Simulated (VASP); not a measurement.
# SnO (Cmc2_1) in VASP: relaxation of cell and atoms with PBE

Aim: the relaxation of cell and atoms of SnO with PBE.

All numbers are computed with VASP 6.6.1; they aren't measurements. Logs are shortened: lines on timing, memory, paths and dates and some standing lists are left out, and cuts for length are marked.

### Step 1. The cell of the first run

The structure is orthorhombic, space group Cmc2_1 (No. 36). The conventional cell has a = 5.000 Å, b = 5.720 Å, c = 11.120 Å, α = 90.00°, β = 90.00°, γ = 90.00°. Within 2.8 Å of Sn (site symmetry m) lie 4 O at 2.15 to 2.53 Å. Within 2.6 Å of Sn (site symmetry m) lie 2 O at 1.99 Å. O (site symmetry 1) has 1 O at 1.80 Å and 2 Sn at 1.99 to 2.15 Å within 2.4 Å.

### Step 2. Relaxation of cell and atoms, PBE

File INCAR:

```
SYSTEM = SnO
  PREC = Accurate
  ENCUT = 600
  EDIFF = 1E-7
  ISMEAR = 0
  SIGMA = 0.1
  LREAL = .False.
  LASPH = .True.
  NELM = 100
  ALGO = Normal
  ISIF = 3
  LWAVE = .False.
  LCHARG = .False.
  GGA = PE
  IBRION = 2
  NSW = 90
  EDIFFG = -0.04
```

File KPOINTS:

```
Automatic mesh
0
Gamma
  4 4 2
  0 0 0
```

File POSCAR:

```
SnO
1.0
    2.5000000000     -2.8599999000      0.0000000000
    2.5000000000      2.8599999000      0.0000000000
    0.0000000000      0.0000000000     11.1199998900
Sn O
4 4
Direct
    0.0000000000      0.0000000000      0.0000000000
    0.0000000000      0.0000000000      0.5000000000
    0.4410000000      0.5590000000      0.7459999900
    0.5590000000      0.4410000000      0.2459999900
    0.4300000100      0.9300000100      0.6200000000
    0.5699999900      0.0699999900      0.1200000000
    0.0699999900      0.5699999900      0.6200000000
    0.9300000100      0.4300000100      0.1200000000
```

Potentials or basis: VASP PAW PBE potentials, release 64 (Sn_d, O).

On the command line:

```
$ cat potpaw_PBE.64/Sn_d/POTCAR potpaw_PBE.64/O/POTCAR > POTCAR
$ mpirun -np 1 vasp_std > vasp.out
```

OUTCAR:

```text
SYSTEM = SnO
   PREC = Accurate
   ENCUT = 600
   EDIFF = 1E-7
   ISMEAR = 0
   LREAL = .False.
   LASPH = .True.
   NELM = 100
   ISIF = 3
   GGA = PE
   IBRION = 2
   NSW = 90
   EDIFFG = -0.04

 ion  position               nearest neighbor table
   1  0.000  0.000  0.000-   6 2.15   8 2.15   6 2.53   8 2.53   4 3.72   4 3.72   4 3.72
   2  0.000  0.000  0.500-   5 2.15   7 2.15   7 2.53   5 2.53   3 3.72   3 3.72   3 3.72
   3  0.441  0.559  0.746-   5 1.99   7 1.99   7 2.77   5 2.77   2 3.72   2 3.72   2 3.72
   4  0.559  0.441  0.246-   6 1.99   8 1.99   6 2.77   8 2.77   1 3.72   1 3.72   1 3.72
   5  0.430  0.930  0.620-   7 1.80   3 1.99   2 2.15   2 2.53   3 2.77
   6  0.570  0.070  0.120-   8 1.80   4 1.99   1 2.15   1 2.53   4 2.77
   7  0.070  0.570  0.620-   5 1.80   3 1.99   2 2.15   2 2.53   3 2.77
   8  0.930  0.430  0.120-   6 1.80   4 1.99   1 2.15   1 2.53   4 2.77

  LATTYP: Found a base centered orthorhombic cell.
 ALAT       =     5.0000000000
 B/A-ratio  =     1.1439999600
 C/A-ratio  =     2.2239999780

  Lattice vectors:

 A1 = (   2.5000000000,  -2.8599999000,   0.0000000000)
 A2 = (   2.5000000000,   2.8599999000,   0.0000000000)
 A3 = (   0.0000000000,   0.0000000000,  11.1199998900)

Analysis of symmetry for initial positions (statically):
=====================================================================
 Subroutine PRICEL returns:
 Original cell was already a primitive cell.

 Routine SETGRP: Setting up the symmetry group for a
 base centered orthorhombic supercell.

 Subroutine GETGRP returns: Found  4 space group operations
 (whereof  2 operations were pure point group operations)
 out of a pool of  8 trial point group operations.

The static configuration has the point symmetry C_1h.
 The point group associated with its full space group is C_2v.

Analysis of symmetry for dynamics (positions and initial velocities):
=====================================================================
 Subroutine PRICEL returns:
 Original cell was already a primitive cell.

 Routine SETGRP: Setting up the symmetry group for a
 base centered orthorhombic supercell.

 Subroutine GETGRP returns: Found  4 space group operations
 (whereof  2 operations were pure point group operations)
 out of a pool of  8 trial point group operations.

The dynamic configuration has the point symmetry C_1h.
 The point group associated with its full space group is C_2v.

 Subroutine INISYM returns: Found  4 space group operations
 (whereof  2 operations are pure point group operations),
 and found     1 'primitive' translations

----------------------------------------------------------------------------------------

                                     Primitive cell

  volume of cell :     159.0160

  direct lattice vectors                    reciprocal lattice vectors
     2.500000000 -2.859999900  0.000000000     0.200000000 -0.174825181  0.000000000
     2.500000000  2.859999900  0.000000000     0.200000000  0.174825181  0.000000000
     0.000000000  0.000000000 11.119999890     0.000000000  0.000000000  0.089928058

  length of vectors
     3.798631257  3.798631257 11.119999890     0.265638559  0.265638559  0.089928058

  position of ions in fractional coordinates (direct lattice)
     0.000000000  0.000000000  0.000000000
     0.000000000  0.000000000  0.500000000
     0.441000000  0.559000000  0.745999990
     0.559000000  0.441000000  0.245999990
     0.430000010  0.930000010  0.620000000
     0.569999990  0.069999990  0.120000000
     0.069999990  0.569999990  0.620000000
     0.930000010  0.430000010  0.120000000

  ion indices of the primitive-cell ions
   primitive index   ion index
                 1           1
                 2           2
                 3           3
                 4           4
                 5           5
                 6           6
                 7           7
                 8           8

----------------------------------------------------------------------------------------

 KPOINTS: Automatic mesh

Automatic generation of k-mesh.
 Grid dimensions read from file:
 generate k-points for:    4    4    2

 Generating k-lattice:

  Cartesian coordinates                     Fractional coordinates (reciprocal lattice)
     0.050000000 -0.043706295  0.000000000     0.250000000 -0.000000000  0.000000000
     0.050000000  0.043706295  0.000000000    -0.000000000  0.250000000  0.000000000
     0.000000000  0.000000000  0.044964029     0.000000000  0.000000000  0.500000000

  Length of vectors
     0.066409640  0.066409640  0.044964029

  Shift w.r.t. Gamma in fractional coordinates (k-lattice)
     0.000000000  0.000000000  0.000000000

 Subroutine IBZKPT returns following result:
 ===========================================

 Found     14 irreducible k-points:

 Following reciprocal coordinates:
            Coordinates               Weight
  0.000000  0.000000  0.000000      1.000000
  0.250000 -0.000000  0.000000      4.000000
  0.500000 -0.000000  0.000000      2.000000
  0.250000  0.250000  0.000000      2.000000
  0.500000  0.250000  0.000000      4.000000
 -0.250000  0.250000  0.000000      2.000000
  0.500000  0.500000  0.000000      1.000000
  0.000000  0.000000  0.500000      1.000000
  0.250000 -0.000000  0.500000      4.000000
  0.500000 -0.000000  0.500000      2.000000
  0.250000  0.250000  0.500000      2.000000
  0.500000  0.250000  0.500000      4.000000
 -0.250000  0.250000  0.500000      2.000000
  0.500000  0.500000  0.500000      1.000000
   k-points           NKPTS =     14   k-points in BZ     NKDIM =     14   number of bands    NBANDS=     48
   number of dos      NEDOS =    301   number of ions     NIONS =      8
   total plane-waves  NPLWV =  81000
   dimension x,y,z NGX =    30 NGY =   30 NGZ =   90
   dimension x,y,z NGXF=    60 NGYF=   60 NGZF=  180
   ions per type =               4   4
   NGX,Y,Z   is equivalent  to a cutoff of  13.13, 13.13, 13.46 a.u.
   NGXF,Y,Z  is equivalent  to a cutoff of  26.26, 26.26, 26.91 a.u.
 SYSTEM =  SnO
   PREC   = accura    normal or accurate (medium, high low for compatibility)
   ISTART =      0    job   : 0-new  1-cont  2-samecut
   ICHARG =      2    charge: 1-file 2-atom 10-const
   ISPIN  =      1    spin polarized calculation?
   LNONCOLLINEAR =      F non collinear calculations
   LSORBIT =      F    spin-orbit coupling
   LASPH  =      T    aspherical Exc in radial PAW
   ENCUT  =  600.0 eV  44.10 Ry    6.64 a.u.   7.59  7.59 22.21*2*pi/ulx,y,z
   NELM   =    100;   NELMIN=  2; NELMDL= -5     # of ELM steps
   EDIFF  = 0.1E-06   stopping-criterion for ELM
   LREAL  =      F    real-space projection
   EDIFFG = -.4E-01   stopping-criterion for IOM
   NSW    =     90    number of steps for IOM
   IBRION =      2    ionic relax: 0-MD 1-quasi-New 2-CG
   NFREE  =      1    steps in history (QN), initial steepest desc. (CG)
   ISIF   =      3    stress and relaxation
   ISYM   =      2    0-nonsym 1-usesym 2-fastsym
   POTIM  = 0.5000    time-step for ionic-motion
   TEBEG  =    0.0;   TEEND  =   0.0 temperature during run
   PSTRESS=    0.0 pullay stress
   NELECT =      80.0000    total number of electrons
   NUPDOWN=      -1.0000    fix difference up-down
   EMIN   =  10.00;   EMAX   =-10.00  energy-range for DOS
   EFERMI =   0.00;   METHOD = LEGACY
   ISMEAR =     0;   SIGMA  =   0.10  broadening in eV -4-tet -1-fermi 0-gaus
   EFERMI_NEDOS =   21; number of points for ismear=-14 and -15
   IALGO  =     38    algorithm
   IMIX   =      4    mixing-type and parameters
     AMIX     =   0.40;   BMIX     =  1.00
     AMIX_MAG =   1.60;   BMIX_MAG =  1.00
  volume/ion in A,a.u.               =      19.88       134.14
  Fermi-wavevector in a.u.,A,eV,Ry     =   1.302041  2.460500 23.066092  1.695310
  Thomas-Fermi vector in A             =   2.433135
   LORBIT       =      0    0 simple, 1 ext, 2 COOP (PROOUT), +10 PAW based schemes
   GGA     = PE    functional components
   LHFCALC =     F    Hartree Fock is set to
   AEXX    =    0.0000 exact exchange contribution
   IVDW    =     0    specifies the selected vdW correction
   LEPSILON=     F    determine dielectric tensor
   LRPA    =     F    only Hartree local field effects (RPA)
 conjugate gradient relaxation of ions
 non-spin polarized calculation
 Gauss-broadening in eV      SIGMA  =   0.10
  energy-cutoff  :      600.00
  volume of cell :      159.02
 maximum number of plane-waves:      5330
   NGX = 15   NGY = 15   NGZ = 45

--------------------------------------- Ionic step        1  -------------------------------------------

 number of electron      79.9999993 magnetization

 Free energy of the ion-electron system (eV)
  ---------------------------------------------------
  ext. energy  EPLUGINS =         0.00000000
  ---------------------------------------------------
  free energy    TOTEN  =       -37.88751870 eV

  energy without entropy =      -37.87251788  energy(sigma->0) =      -37.88001829

------------------------ aborting loop because EDIFF is reached ----------------------------------------

  FORCE on cell =-STRESS in cart. coord.  units (eV):
  Direction    XX          YY          ZZ          XY          YZ          ZX
  --------------------------------------------------------------------------------------
  -------------------------------------------------------------------------------------
  Total       30.4661403      0.1458847     -0.6118230      0.0000000      0.0000000      0.0000000
  in kB      306.9638371      1.4698717     -6.1644673      0.0000000      0.0000000      0.0000000
  external PRESSURE =     100.7564138 kB  Pullay stress =       0.0000000 kB
[... 71 lines left out ...]
--------------------------------------- Ionic step        3  -------------------------------------------

 number of electron      80.0000004 magnetization

 E-fermi :   4.3932     XC(G=0):  -9.1335

 val. band max:        4.1931635382   @ k =   0.0000   0.0000   0.0000
 cond. band min:       4.6064528237   @ k =   0.5000   0.5000   0.0000
 fundamental gap:      0.4132892855
 Fermi energy:         4.3931520960

 k-point     1 :       0.0000    0.0000    0.0000
  band No.  band energies     occupation
      1     -17.1448      2.00000
      2     -17.1424      2.00000
      3     -17.1010      2.00000
      4     -17.1007      2.00000
      5     -17.0205      2.00000
      6     -17.0170      2.00000
[... 738 lines left out ...]
  FREE ENERGIE OF THE ION-ELECTRON SYSTEM (eV)
  ---------------------------------------------------
  free  energy   TOTEN  =       -43.5536483574 eV

  energy  without entropy=      -43.5535816948  energy(sigma->0) =      -43.55361503

[... ionic steps 4 to 13 ...]

--------------------------------------- Ionic step       14  -------------------------------------------

 number of electron      80.0000000 magnetization

------------------------ aborting loop because EDIFF is reached ----------------------------------------
[... 79 lines left out ...]
--------------------------------------- Ionic step       16  -------------------------------------------

 number of electron      79.9999997 magnetization

 Free energy of the ion-electron system (eV)
  ---------------------------------------------------
  ext. energy  EPLUGINS =         0.00000000
  ---------------------------------------------------
  free energy    TOTEN  =       -45.44947238 eV

  energy without entropy =      -45.44946385  energy(sigma->0) =      -45.44946811

 E-fermi :   6.3613     XC(G=0):  -9.8091

 val. band max:        6.1154217879   @ k =   0.0000   0.0000   0.0000
 cond. band min:       6.6137606276   @ k =   0.5000   0.5000   0.0000
 fundamental gap:      0.4983388397
 Fermi energy:         6.3612656535

 k-point     1 :       0.0000    0.0000    0.0000
  band No.  band energies     occupation
      1     -15.6224      2.00000
      2     -15.6134      2.00000
      3     -15.2734      2.00000
      4     -15.2643      2.00000
      5     -15.2582      2.00000
      6     -15.2579      2.00000
[... 738 lines left out ...]
  FREE ENERGIE OF THE ION-ELECTRON SYSTEM (eV)
  ---------------------------------------------------
  free  energy   TOTEN  =       -45.4494723805 eV

  energy  without entropy=      -45.4494638470  energy(sigma->0) =      -45.44946811

 reached required accuracy - stopping structural energy minimisation
```

Run time: 44 min. Hardware: 1 thread of Oxide Virtual Turin-like, shared host; peak memory 0.3 GiB.

What came out:

```yaml
Free_energy: -45.4495 eV
Relaxed_volume: 18.99 Å³/atom
Relaxed_cell: a = 3.868 Å, b = 3.868 Å, c = 10.155 Å, α = 90.00°, β = 90.00°, γ = 90.04°
Space_group_after_relaxing_to_0.1_Å: Cmce (No. 64)
Energy_gained_by_relaxing: 945.2 meV/atom
Ionic_steps: 16
Pressure_after_relaxing: 0.0 GPa
Largest_force_after_relaxing: 0.037 eV/Å
Band_gap_on_the_k_mesh: 0.50 eV (least direct gap 1.73 eV)
```

Forces in eV/Å, atoms in the order of the input:
```
Sn   0.000  0.009 -0.027
Sn   0.000 -0.009 -0.027
Sn   0.000 -0.018 -0.002
Sn   0.000  0.018 -0.002
O   -0.002 -0.034  0.015
O    0.002  0.034  0.015
O    0.002 -0.034  0.015
O   -0.002  0.034  0.015
```

Step by step:
| step | energy change (eV) | largest force (eV/Å) | pressure (GPa) | volume (Å³) |
| --- | --- | --- | --- | --- |
| 1 | 0.0000 | 8.9205 | 10.08 | 159.02 |
| 2 | -4.7011 | 3.5440 | -12.68 | 187.70 |
| 3 | -5.6661 | 3.2548 | -10.31 | 176.67 |
| 4 | -7.1545 | 1.4608 | 2.90 | 151.10 |
| 5 | -7.2763 | 0.8538 | -1.09 | 156.26 |
| 6 | -7.4127 | 0.6574 | 0.09 | 153.87 |
| 7 | -7.4470 | 0.7230 | 1.15 | 151.98 |
| 8 | -7.5081 | 0.4069 | -0.80 | 153.78 |
| 9 | -7.5106 | 0.4135 | -1.24 | 154.23 |
| 10 | -7.5538 | 0.1671 | 0.07 | 151.97 |
| 11 | -7.5543 | 0.1843 | 0.25 | 151.71 |
| 12 | -7.5602 | 0.0609 | -0.13 | 152.20 |
| 13 | -7.5605 | 0.0534 | -0.21 | 152.32 |
| 14 | -7.5612 | 0.0614 | 0.17 | 151.79 |
| 15 | -7.5613 | 0.0469 | 0.09 | 151.90 |
| 16 | -7.5620 | 0.0368 | 0.03 | 151.95 |

Final structure:
```yaml
crystal:
  lattice:
    - [2.73432, -2.73620, 0.00000]
    - [2.73432, 2.73620, 0.00000]
    - [0.00000, 0.00000, 10.15478]
  atoms:
    - { symbol: Sn, position: [0.01173, 0.98827, 0.00714] }
    - { symbol: Sn, position: [0.98827, 0.01173, 0.50714] }
    - { symbol: Sn, position: [0.48792, 0.51208, 0.73606] }
    - { symbol: Sn, position: [0.51208, 0.48792, 0.23606] }
    - { symbol: O, position: [0.48754, 0.01256, 0.62140] }
    - { symbol: O, position: [0.51246, 0.98744, 0.12140] }
    - { symbol: O, position: [0.98744, 0.51246, 0.62140] }
    - { symbol: O, position: [0.01256, 0.48754, 0.12140] }
```

Levels at points of the mesh, in eV from the valence-band top:
```
           k point  band 38  band 39  band 40  band 41  band 42  band 43
(0.00, 0.00, 0.00)    -2.86    -1.95     0.00     1.73     1.90     3.31
(0.50, 0.00, 0.00)    -2.35    -1.53    -1.52     2.44     2.45     3.03
(0.50, 0.50, 0.00)    -2.22    -1.77    -1.74     0.50     0.51     2.60
(0.00, 0.00, 0.50)    -2.87    -0.69    -0.69     1.69     1.69     3.82
(0.50, 0.00, 0.50)    -2.01    -1.83    -1.83     2.64     2.64     2.83
(0.50, 0.50, 0.50)    -2.08    -2.06    -2.06     1.24     1.24     1.26
```

Caveat: semilocal functionals underestimate gaps, and a narrow one can read as zero; spin-orbit coupling is left out, which moves the levels of the heavy elements. Expect the measured gap to be larger: semilocal functionals such as PBE lack the derivative discontinuity.
